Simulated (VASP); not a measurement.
Runs of VASP 6.6.1 on In3P. The structure is that of space group P6/mmm (No. 191), or close to it. The cells are those of the table. The cell was generated, and may not be a known phase.

| task | cell | k mesh | cutoff (eV) | gap on the mesh (eV) | pressure (GPa) | relaxed volume (Å³/atom) |
| --- | --- | --- | --- | --- | --- | --- |
| single point | a = 6.348, b = 6.348, c = 2.871 Å, angles 90.0, 90.0, 120.0°, 4 atoms | 3 × 3 × 6 | 520 | none | (a) | - |
| relaxation of cell and atoms | relaxed from a = 6.348, b = 6.348, c = 2.871 Å, angles 90.0, 90.0, 120.0°, 4 atoms | 12 × 12 × 16 | 600 | none | 0.0 | 25.05 |
| relaxation of cell and atoms | relaxed from a = 4.850, b = 4.850, c = 5.073 Å, angles 90.0, 90.0, 120.0°, 4 atoms | 6 × 6 × 4 | 600 | none | -0.1 | (b) |
| single point | a = 6.102, b = 6.102, c = 3.090 Å, angles 90.0, 90.0, 120.0°, 4 atoms | 6 × 6 × 4 | 520 | none | -0.1 | - |
| single point | a = 4.850, b = 4.850, c = 5.073 Å, angles 90.0, 90.0, 120.0°, 4 atoms | 6 × 6 × 4 | 520 | none | 25.2 | - |
| single point | a = 6.219, b = 6.219, c = 2.989 Å, angles 90.0, 90.0, 120.0°, 4 atoms | 12 × 12 × 16 | 520 | none | 0.0 | - |
| relaxation of cell and atoms | relaxed from a = 6.102, b = 6.102, c = 3.090 Å, angles 90.0, 90.0, 120.0°, 4 atoms | 3 × 3 × 6 | 600 | none | 0.2 | 24.88 |

Alike in all rows: level PBE; potentials or basis VASP PAW PBE potentials, release 64 (In_d, P); no spin polarisation; smearing gaussian 0.1 eV.

Problem. Fill in the values left out.

Solution. (a) -0.2; (b) 24.93.

Caveats: some runs use coarse meshes; spin-orbit coupling is left out, which moves the levels of the heavy elements; the highest band is partly filled, so the run has too few bands (at least some runs); a cell axis changed by over 15 % at a fixed basis, so the end point is rough (at least some runs); the stress differs along the axes, from -8 to 42 GPa (at least some runs).

A k mesh can miss the band edges, and the runs leave out spin-orbit coupling on In.

A gap of «none» marks levels without a gap at the run's occupations.

Wall-clock times with 4 atoms in the input: PBE single point (4 runs), 13 s to 2.4 min each; PBE cell relaxation (3 runs), 3 min to 1.7 h each. They ran on one MPI rank of Intel Xeon 6975P-C (Granite Rapids) or virtual AMD Turin. Launch command: `mpirun -np 1 vasp_std > vasp.out`. This isn't a like-for-like benchmark. The hosts were shared with other jobs, which can slow a run.
